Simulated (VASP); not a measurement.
A run of VASP 6.6.1 is set up as follows.

The input INCAR:

```
SYSTEM = Ce2TiN3
PREC = Accurate
ENCUT = 520
EDIFF = 1E-6
ISMEAR = -1
SIGMA = 0.1
LREAL = .FALSE.
LASPH = .TRUE.
NELM = 100
ALGO = Normal
ISIF = 2
LWAVE = .FALSE.
LCHARG = .FALSE.
GGA = PE
IBRION = 2
NSW = 60
EDIFFG = -0.03
```

File KPOINTS:

```
Automatic mesh
0
G
  5 5 5
  0 0 0
```

Contents of POSCAR:

```
Ce2TiN3
1.0
   -1.8700633400     -5.1532298800      6.2137481900
   -3.7401276700      0.0000000000      0.0000000000
    1.8700633400     -1.7177432900     -6.2137481900
Ce Ti N
4 2 6
Direct
    0.6766600000      0.6466800000      0.9700200000
    0.1766600000      0.6466800000      0.4700200000
    0.8233400000      0.3533200000      0.5299800000
    0.3233400000      0.3533200000      0.0299800000
    0.0000000000      0.0000000000      0.0000000000
    0.5000000000      0.0000000000      0.5000000000
    0.0000000000      0.5000000000      0.0000000000
    0.5000000000      0.5000000000      0.5000000000
    0.5819000000      0.8362000000      0.2543000000
    0.0819000000      0.8362000000      0.7543000000
    0.9181000000      0.1638000000      0.2457000000
    0.4181000000      0.1638000000      0.7457000000
```

Potentials or basis: VASP PAW PBE potentials, release 64 (Ce, Ti_sv, N).

Launch:

```bash
$ cat potpaw_PBE.64/Ce/POTCAR potpaw_PBE.64/Ti_sv/POTCAR potpaw_PBE.64/N/POTCAR > POTCAR
$ mpirun -np 1 vasp_std > vasp.out
```

**Question.** Predict the band gap on the k mesh.

**Answer.** Zero (bands 51 and 52 overlap by 0.20 eV).

**Question.** Estimate the energy gained by relaxing.

**Answer.** 3.6 meV/atom.

Stress tensor (GPa, compression positive):
```
28.71  0.00  0.00
 0.00  8.95  0.00
 0.00  0.00 18.10
```

Caveat: spin-orbit coupling is left out, which moves the levels of the heavy elements; the run has no spin polarisation; semilocal functionals describe open f shells poorly, which spoils levels, moments and volumes. Spin polarisation is off, so any magnetic state and its effect on volume and gap are missing.

The PBE relaxation behind this (12 atoms in its input) took 29 min of wall time on one MPI rank of AMD EPYC 9R45 (Zen 5). The host was shared with other jobs.
